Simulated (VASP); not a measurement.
# ZnSe (P1) in VASP: further runs

ZnSe is run at these levels: PBE; tasks: single point, relaxation of the atoms.

All numbers are computed with VASP 6.6.1; they aren't measurements. Logs are shortened: lines on timing, memory, paths and dates and some standing lists are left out, and cuts for length are marked.

## (1) The cell of the first run

The typed cell holds 32 atoms: a = 9.928 Å, b = 9.928 Å, c = 9.928 Å, α = 109.47°, β = 109.47°, γ = 109.47°.

## (2) Single point, PBE

INCAR

```
SYSTEM = ZnSe
PREC     = Accurate       ! precision mode
ENCUT    = 520            ! plane-wave cutoff, eV
EDIFF    = 1E-6           ! SCF threshold, eV
ISMEAR   = 0              ! smearing method
SIGMA    = 0.02           ! smearing width, eV
LREAL    = Auto         
LASPH    = .True.         ! aspherical terms in the spheres
NELM     = 100            ! most SCF steps
ALGO     = Normal         ! electronic algorithm
ISIF     = 2              ! what is computed and relaxed
LWAVE    = .False.        ! write WAVECAR
LCHARG   = .True.         ! write CHGCAR
GGA      = PE             ! functional
LELF     = .True.         ! ELF
LVHAR    = .True.       
NBANDS   = 166            ! bands
LUSENCCL = .False.
```

KPOINTS

```
Automatic mesh
0
Gamma
  2 2 2
  0.5 0.5 0.5
```

POSCAR

```
ZnSe
1.0
   -5.7317611755      5.7317611755     -5.7317611755
   -5.7317611755     -5.7317611755      5.7317611755
    5.7317611755      5.7317611755      5.7317611755
Zn Se
16 16
Direct
    0.7484410951      0.7480706489      0.4981368230
    0.4982667942     -0.0016994766      0.4982248947
    0.4983190627      0.7484624353      0.7481585708
    0.2483797185      0.2486570294      0.4982676368
    0.2485116138     -0.0019120590      0.7479215865
    0.2491388594      0.7489997598     -0.0011894567
   -0.0018478382      0.4983012184      0.4979066242
   -0.0019043551      0.2480463728      0.7484043732
   -0.0016798669     -0.0013411761     -0.0017675035
   -0.0017317683      0.7483048498      0.2479985802
    0.7490803979      0.4988465849      0.7485847098
    0.7481903334      0.2484416101     -0.0016934318
    0.7489619619     -0.0013878286      0.2485810562
    0.4983779090      0.4985836466     -0.0021973618
    0.4980461977      0.2482178588      0.2478622127
    0.2485997937      0.4986636254      0.2480462860
   -0.0015309019     -0.0018472033      0.7481293365
    0.7482864263      0.2484288484      0.7483079834
    0.7483308846     -0.0015434246     -0.0017181390
    0.4986701153      0.4985421374      0.7480212411
    0.4981574694      0.2484528892     -0.0020196962
    0.4988208148     -0.0013379970      0.2484839063
    0.2482876693      0.7482199072      0.7481546214
    0.2483922211      0.4984355373     -0.0020090249
    0.2483349101      0.2485724678      0.2481985049
    0.2482772689     -0.0015482783      0.4980151953
   -0.0011871239      0.7487648653     -0.0016574059
   -0.0015544465      0.4984122357      0.2480916903
   -0.0014863695      0.2486311804      0.4986020902
    0.7483826768      0.7483295868      0.2481751485
    0.7482145241      0.4981093697      0.4980133228
    0.4985335463      0.7484282298      0.4981967580
```

Potentials or basis: VASP PAW PBE potentials, release 64 (Zn, Se).

Started as:

```console
cat potpaw_PBE.64/Zn/POTCAR potpaw_PBE.64/Se/POTCAR > POTCAR
mpirun -np 1 vasp_std > vasp.out
```

OUTCAR:

```text
SYSTEM = ZnSe
   PREC = Accurate
   ENCUT = 520
   EDIFF = 1E-6
   ISMEAR = 0
   LREAL = Auto
   LASPH = .True.
   NELM = 100
   ISIF = 2
   GGA = PE

 ion  position               nearest neighbor table
   1  0.748  0.748  0.498-  31 2.48  30 2.48  17 2.48  32 2.48
   2  0.498  0.998  0.498-  32 2.48  26 2.48  22 2.48  18 2.48
   3  0.498  0.748  0.748-  23 2.48  20 2.48  32 2.48  19 2.48
   4  0.248  0.249  0.498-  29 2.48  20 2.48  25 2.48  26 2.48
   5  0.249  0.998  0.748-  23 2.48  26 2.48  21 2.48  17 2.48
   6  0.249  0.749  0.999-  22 2.48  24 2.48  27 2.48  23 2.48
[... 24 lines left out ...]
  31  0.748  0.498  0.498-   1 2.48   7 2.48  11 2.48  15 2.48
  32  0.499  0.748  0.498-  16 2.48   2 2.48   3 2.48   1 2.48

  LATTYP: Found a body centered cubic cell.
 ALAT       =    11.4635223510

  Lattice vectors:

 A1 = (  -5.7317611755,   5.7317611755,  -5.7317611755)
 A2 = (  -5.7317611755,  -5.7317611755,   5.7317611755)
 A3 = (   5.7317611755,   5.7317611755,   5.7317611755)

Analysis of symmetry for initial positions (statically):
=====================================================================
 Subroutine PRICEL returns:
 Original cell was already a primitive cell.

 Routine SETGRP: Setting up the symmetry group for a
 body centered cubic supercell.

 Subroutine GETGRP returns: Found  1 space group operations
 (whereof  1 operations were pure point group operations)
 out of a pool of 48 trial point group operations.

The static configuration has the point symmetry C_1 .

Analysis of symmetry for dynamics (positions and initial velocities):
=====================================================================
 Subroutine PRICEL returns:
 Original cell was already a primitive cell.

 Routine SETGRP: Setting up the symmetry group for a
 body centered cubic supercell.

 Subroutine GETGRP returns: Found  1 space group operations
 (whereof  1 operations were pure point group operations)
 out of a pool of 48 trial point group operations.

The dynamic configuration has the point symmetry C_1 .

 Subroutine INISYM returns: Found  1 space group operations
 (whereof  1 operations are pure point group operations),
 and found     1 'primitive' translations

----------------------------------------------------------------------------------------

                                     Primitive cell

  volume of cell :     753.2242

  direct lattice vectors                    reciprocal lattice vectors
    -5.731761175  5.731761175 -5.731761175    -0.087233223  0.087233223  0.000000000
    -5.731761175 -5.731761175  5.731761175    -0.087233223  0.000000000  0.087233223
     5.731761175  5.731761175  5.731761175     0.000000000  0.087233223  0.087233223

  length of vectors
     9.927701573  9.927701573  9.927701573     0.123366407  0.123366407  0.123366407

  position of ions in fractional coordinates (direct lattice)
     0.748441095  0.748070649  0.498136823
     0.498266794  0.998300523  0.498224895
     0.498319063  0.748462435  0.748158571
     0.248379718  0.248657029  0.498267637
     0.248511614  0.998087941  0.747921586
     0.249138859  0.748999760  0.998810543
[... 24 lines left out ...]
     0.748214524  0.498109370  0.498013323
     0.498533546  0.748428230  0.498196758

  ion indices of the primitive-cell ions
   primitive index   ion index
                 1           1
                 2           2
                 3           3
                 4           4
                 5           5
                 6           6
[... 24 lines left out ...]
                31          31
                32          32

----------------------------------------------------------------------------------------

 KPOINTS: Automatic mesh

Automatic generation of k-mesh.
 Grid dimensions read from file:
 generate k-points for:    2    2    2

 Generating k-lattice:

  Cartesian coordinates                     Fractional coordinates (reciprocal lattice)
    -0.043616611  0.043616611  0.000000000     0.500000000  0.000000000  0.000000000
    -0.043616611  0.000000000  0.043616611     0.000000000  0.500000000  0.000000000
     0.000000000  0.043616611  0.043616611     0.000000000  0.000000000  0.500000000

  Length of vectors
     0.061683203  0.061683203  0.061683203

  Shift w.r.t. Gamma in fractional coordinates (k-lattice)
     0.500000000  0.500000000  0.500000000

 Subroutine IBZKPT returns following result:
 ===========================================

 Found      4 irreducible k-points:

 Following reciprocal coordinates:
            Coordinates               Weight
  0.250000  0.250000  0.250000      2.000000
 -0.250000  0.250000  0.250000      2.000000
  0.250000 -0.250000  0.250000      2.000000
  0.250000  0.250000 -0.250000      2.000000
   k-points           NKPTS =      4   k-points in BZ     NKDIM =      4   number of bands    NBANDS=    166
   number of dos      NEDOS =    301   number of ions     NIONS =     32
[... 28 lines left out ...]
   NUPDOWN=      -1.0000    fix difference up-down
   EMIN   =  10.00;   EMAX   =-10.00  energy-range for DOS
   EFERMI =   0.00;   METHOD = LEGACY
   ISMEAR =     0;   SIGMA  =   0.02  broadening in eV -4-tet -1-fermi 0-gaus
   EFERMI_NEDOS =   21; number of points for ismear=-14 and -15
   IALGO  =     38    algorithm
   IMIX   =      4    mixing-type and parameters
     AMIX     =   0.40;   BMIX     =  1.00
     AMIX_MAG =   1.60;   BMIX_MAG =  1.00
  volume/ion in A,a.u.               =      23.54       158.84
  Fermi-wavevector in a.u.,A,eV,Ry     =   1.188222  2.245414 19.209677  1.411871
  Thomas-Fermi vector in A             =   2.324356
   LORBIT       =      0    0 simple, 1 ext, 2 COOP (PROOUT), +10 PAW based schemes
   GGA     = PE    functional components
   LHFCALC =     F    Hartree Fock is set to
   AEXX    =    0.0000 exact exchange contribution
   IVDW    =     0    specifies the selected vdW correction
   LEPSILON=     F    determine dielectric tensor
   LRPA    =     F    only Hartree local field effects (RPA)
 non-spin polarized calculation
 Gauss-broadening in eV      SIGMA  =   0.02
  energy-cutoff  :      520.00
  volume of cell :      753.22
 maximum number of plane-waves:     20329
 NGX is ok and might be reduce to    80
   NGX = 37   NGY = 37   NGZ = 37

 number of electron     287.9999886 magnetization

 Free energy of the ion-electron system (eV)
  ---------------------------------------------------
  ext. energy  EPLUGINS =         0.00000000
  ---------------------------------------------------
  free energy    TOTEN  =       -96.55727657 eV

  energy without entropy =      -96.55727657  energy(sigma->0) =      -96.55727657

 E-fermi :   1.0268     XC(G=0):  -9.1686

 val. band max:        0.9308136303   @ k =   0.2500  -0.2500   0.2500
 cond. band min:       3.9089207807   @ k =   0.2500  -0.2500   0.2500
 fundamental gap:      2.9781071504
 Fermi energy:         1.0268072530

 k-point     1 :       0.2500    0.2500    0.2500
  band No.  band energies     occupation
      1     -11.3830      2.00000
      2     -11.3825      2.00000
      3     -11.3821      2.00000
      4     -11.3816      2.00000
      5     -10.8729      2.00000
      6     -10.8726      2.00000
[... 148 lines left out ...]
    155       5.0674      0.00000
    156       5.0677      0.00000

 k-point     2 :      -0.2500    0.2500    0.2500
  band No.  band energies     occupation
      1     -11.5945      2.00000
      2     -11.1930      2.00000
      3     -11.1923      2.00000
      4     -11.1920      2.00000
      5     -11.1916      2.00000
      6     -10.9965      2.00000
[... 148 lines left out ...]
    155       5.3276      0.00000
    156       5.3283      0.00000

 k-point     3 :       0.2500   -0.2500    0.2500
  band No.  band energies     occupation
      1     -11.5945      2.00000
      2     -11.1927      2.00000
      3     -11.1923      2.00000
      4     -11.1922      2.00000
      5     -11.1917      2.00000
      6     -10.9965      2.00000
[... 148 lines left out ...]
    155       5.3277      0.00000
    156       5.3282      0.00000

 k-point     4 :       0.2500    0.2500   -0.2500
  band No.  band energies     occupation
      1     -11.5945      2.00000
      2     -11.1928      2.00000
      3     -11.1925      2.00000
      4     -11.1919      2.00000
      5     -11.1917      2.00000
      6     -10.9965      2.00000
[... 148 lines left out ...]
    155       5.3276      0.00000
    156       5.3283      0.00000
 [bands above 156 left out]

------------------------ aborting loop because EDIFF is reached ----------------------------------------

  FORCE on cell =-STRESS in cart. coord.  units (eV):
  Direction    XX          YY          ZZ          XY          YZ          ZX
  --------------------------------------------------------------------------------------
  -------------------------------------------------------------------------------------
  Total        1.2157324      1.2357652      1.2328160     -0.0036637     -0.0084704     -0.0009619
  in kB        2.5859749      2.6285866      2.6223133     -0.0077930     -0.0180173     -0.0020460
  external PRESSURE =       2.6122916 kB  Pullay stress =       0.0000000 kB

 VOLUME and BASIS-vectors are now :
 -----------------------------------------------------------------------------
  energy-cutoff  :      520.00
  volume of cell :      753.22
      direct lattice vectors                 reciprocal lattice vectors
    -5.731761175  5.731761175 -5.731761175    -0.087233223  0.087233223  0.000000000
    -5.731761175 -5.731761175  5.731761175    -0.087233223  0.000000000  0.087233223
     5.731761175  5.731761175  5.731761175     0.000000000  0.087233223  0.087233223

 POSITION                                       TOTAL-FORCE (eV/Angst)
 -----------------------------------------------------------------------------------
     -5.72245      2.85732      2.85308        -0.008589      0.002330      0.010189
     -5.72226     -0.01037      5.72178        -0.009253      0.004795      0.007236
     -2.85799      2.85450      5.72203        -0.005434      0.005962      0.004300
      0.00706      2.85436      2.85754        -0.003592      0.006731      0.002054
     -2.85830     -0.00948      8.58330        -0.005039      0.002220      0.012013
      0.00385      2.85986      8.59003         0.002865     -0.005284     -0.003994
[... 24 lines left out ...]
     -4.28914      4.28804      1.42095         0.004129     -0.002491     -0.001407
     -4.29174      1.42321      4.28788         0.005821     -0.005515     -0.002630
 -----------------------------------------------------------------------------------
    total drift:                                0.184326     -0.202198     -0.200778

  FREE ENERGIE OF THE ION-ELECTRON SYSTEM (eV)
  ---------------------------------------------------
  free  energy   TOTEN  =       -96.5572765704 eV

  energy  without entropy=      -96.5572765704  energy(sigma->0) =      -96.55727657
```

Wall time 2 min (1 × NVIDIA H100 80GB with 1 thread of AMD EPYC 7R13 (Zen 3), shared host); peak memory 1.9 GiB.

Results:

* Free energy: -96.5573 eV
* Pressure: 0.3 GPa
* Largest force: 0.014 eV/Å
* Band gap on the k mesh: 2.98 eV

Forces on the atoms (eV/Å):
```
Zn  -0.009  0.002  0.010
Zn  -0.009  0.005  0.007
Zn  -0.005  0.006  0.004
Zn  -0.004  0.007  0.002
Zn  -0.005  0.002  0.012
Zn   0.003 -0.005 -0.004
Zn  -0.007  0.011  0.006
Zn  -0.012  0.004  0.004
Zn  -0.004  0.007  0.001
Zn  -0.007  0.007  0.006
Zn   0.002 -0.001  0.000
Zn  -0.007  0.006  0.003
Zn  -0.002 -0.001  0.005
Zn   0.000  0.010  0.006
Zn  -0.007  0.008  0.006
Zn  -0.001  0.006  0.005
Se   0.004 -0.008 -0.004
Se   0.007 -0.005 -0.007
Se   0.007 -0.005 -0.007
Se   0.000 -0.001 -0.004
Se   0.005 -0.002 -0.004
Se   0.001 -0.005 -0.004
Se   0.004 -0.005 -0.004
Se   0.005 -0.005 -0.002
Se   0.005 -0.007 -0.004
Se   0.005 -0.005 -0.005
Se   0.003 -0.004 -0.005
Se   0.006 -0.004 -0.005
Se   0.003 -0.004 -0.009
Se   0.008 -0.006 -0.006
Se   0.004 -0.002 -0.001
Se   0.006 -0.006 -0.003
```

Caveat: a shifted mesh leaves out Γ, where band edges can lie.

## (3) Relaxation of the atoms, PBE

INCAR

```
SYSTEM = ZnSe
  ALGO = Normal
  EDIFF = 1E-7
  EDIFFG = -0.03
  ENCUT = 520
  GGA = PE
  IBRION = 2
  ISIF = 2
  ISMEAR = 0
  LASPH = .TRUE.
  LCHARG = .FALSE.
  LREAL = Auto
  LUSENCCL = .FALSE.
  LWAVE = .FALSE.
  NELM = 100
  NSW = 45
  PREC = Accurate
  SIGMA = 0.02
```

KPOINTS is that of step 2.

POSCAR

```
ZnSe
1.0
   -5.7317611755      5.7317611755     -5.7317611755
   -5.7317611755     -5.7317611755      5.7317611755
    5.7317611755      5.7317611755      5.7317611755
Zn Se
16 16
Direct
    0.7472517949      0.7388122341      0.4959362270
    0.5001337312     -0.0057012246      0.4990289182
    0.4973652370      0.7493304260      0.7457148513
    0.2482928993      0.2519770529      0.4997165045
    0.2502332435     -0.0066331962      0.7407792461
    0.2546269649      0.7521831444      0.0016841607
   -0.0065581958      0.4985343503      0.4946529779
   -0.0029842212      0.2465222492      0.7620839074
    0.0006133710     -0.0001923634      0.0080790601
   -0.0044880297      0.7445769252      0.2436707682
    0.7604368569      0.5049349758      0.7566070613
    0.7503097357      0.2501798300      0.0039605082
    0.7543245489     -0.0012256145      0.2579318258
    0.5019003173      0.5058136665      0.0003356768
    0.4959335525      0.2469310318      0.2437741536
    0.2509770518      0.4993851482      0.2415369340
    0.0049209698      0.0051067801      0.7578114481
    0.7495279637      0.2480084869      0.7511046079
    0.7474020991     -0.0042277481     -0.0085602741
    0.4954513035      0.4994771903      0.7511696844
    0.5014231538      0.2475621564     -0.0012407773
    0.4801008465     -0.0083555535      0.2318289764
    0.2431171481      0.7551363020      0.7464120427
    0.2456668397      0.5024216595     -0.0055083668
    0.2493592680      0.2441424481      0.2464661999
    0.2458891615     -0.0042523936      0.4959316767
   -0.0070988082      0.7444819666     -0.0055547535
    0.0031497863      0.4974098488      0.2526497213
   -0.0010968471      0.2514684785      0.4953200968
    0.7528375703      0.7516855203      0.2569537832
    0.7466393198      0.4984317353      0.4921732305
    0.4944209611      0.7463799382      0.4897810559
```

Potentials or basis: VASP PAW PBE potentials, release 64 (Zn, Se).

Started as:

```console
cat potpaw_PBE.64/Zn/POTCAR potpaw_PBE.64/Se/POTCAR > POTCAR
mpirun -np 1 vasp_std > vasp.out
```

Wall time 13 min (1 × NVIDIA H100 80GB with 1 thread of AMD EPYC 7R13 (Zen 3), shared host); peak memory 1.9 GiB.

The run converged. Its results:

| Item | Value |
| --- | --- |
| Free energy | -96.5565 eV |
| Energy gained by relaxing | 19.2 meV/atom |
| Ionic steps | 13 |
| Pressure after relaxing | 0.3 GPa |
| Largest force after relaxing | 0.017 eV/Å |
| Band gap on the k mesh | 2.98 eV |

Forces in eV/Å, atoms in the order of the input:
```
Zn   0.001 -0.015 -0.007
Zn   0.000  0.009  0.001
Zn  -0.001  0.008  0.000
Zn   0.000  0.001 -0.003
Zn   0.005  0.002 -0.007
Zn   0.002  0.002 -0.005
Zn  -0.002  0.002  0.001
Zn   0.001  0.002  0.000
Zn  -0.004 -0.002  0.002
Zn  -0.001  0.002 -0.002
Zn  -0.006  0.007  0.009
Zn  -0.003 -0.003  0.004
Zn   0.002  0.000 -0.001
Zn   0.008 -0.001 -0.007
Zn  -0.007  0.007 -0.001
Zn   0.004 -0.004  0.002
Se  -0.004 -0.009 -0.003
Se  -0.002 -0.007  0.002
Se  -0.004 -0.008 -0.011
Se   0.006 -0.002  0.000
Se  -0.002  0.004 -0.006
Se   0.000  0.008  0.011
Se   0.011  0.001  0.003
Se   0.003 -0.002  0.003
Se  -0.001  0.011  0.000
Se   0.005  0.006  0.005
Se  -0.006 -0.001  0.007
Se  -0.005 -0.004  0.005
Se  -0.005 -0.004 -0.002
Se   0.002 -0.010  0.001
Se   0.000  0.000  0.006
Se   0.002  0.001 -0.006
```

Step by step:
```
step  energy change (eV)  largest force (eV/Å)  pressure (GPa)
   1              0.0000                1.7793            0.61
   2             -0.4418                0.6900            0.33
   3             -0.5438                0.3460            0.27
   4             -0.5439                0.3526            0.27
   5             -0.5817                0.2163            0.25
   6             -0.5944                0.1084            0.25
   7             -0.6014                0.0710            0.25
   8             -0.6052                0.0997            0.25
   9             -0.6085                0.0385            0.25
  10             -0.6100                0.0470            0.26
  11             -0.6121                0.0334            0.26
  12             -0.6129                0.0421            0.26
  13             -0.6141                0.0170            0.26
```

Final structure:
```
Zn Se
1.0
    -5.73176    5.73176   -5.73176
    -5.73176   -5.73176    5.73176
     5.73176    5.73176    5.73176
Zn Se
16 16
Cartesian
  -5.7210 2.8698 2.8605
  -5.7287 -0.0188 5.7196
  -2.8637 2.8481 5.7236
  0.0050 2.8524 2.8622
  -2.8684 -0.0159 8.5918
  0.0035 2.8477 8.5849
  -5.7237 5.7234 -0.0121
  -2.8533 8.5935 -0.0077
  -5.7121 5.7280 5.7236
  -8.5879 2.8607 -0.0146
  -2.8522 5.7206 2.8471
  0.0132 8.5914 2.8561
  -8.5844 -0.0024 2.8573
  -0.0062 5.7207 5.7267
  -2.8559 2.8466 -0.0106
  -2.8670 -0.0100 2.8523
  -7.1517 4.2980 4.2932
  -1.4184 7.1574 1.4200
  -4.2831 4.2927 7.1580
  -1.4323 4.2840 4.2897
  1.4343 7.1483 4.2926
  -7.1592 -1.4502 4.2836
  -1.4328 1.4138 7.1550
  1.4335 4.2860 7.1519
  -1.4228 1.4176 1.4244
  -4.2960 -1.4500 7.1538
  -4.2833 7.1548 4.2819
  -7.1560 4.2933 -1.4494
  -4.2849 7.1578 -1.4396
  -7.1551 1.4349 1.4250
  -4.2869 4.2888 1.4164
  -4.2978 1.4197 4.2881
```

Levels at points of the mesh, in eV from the valence-band top:
```
           k point  band 142  band 143  band 144  band 145  band 146  band 147
(0.25, 0.25, 0.25)     -0.05     -0.05     -0.05      3.05      3.05      3.06
```

Caveat: a shifted mesh leaves out Γ, where band edges can lie. A k mesh can miss the band edges.
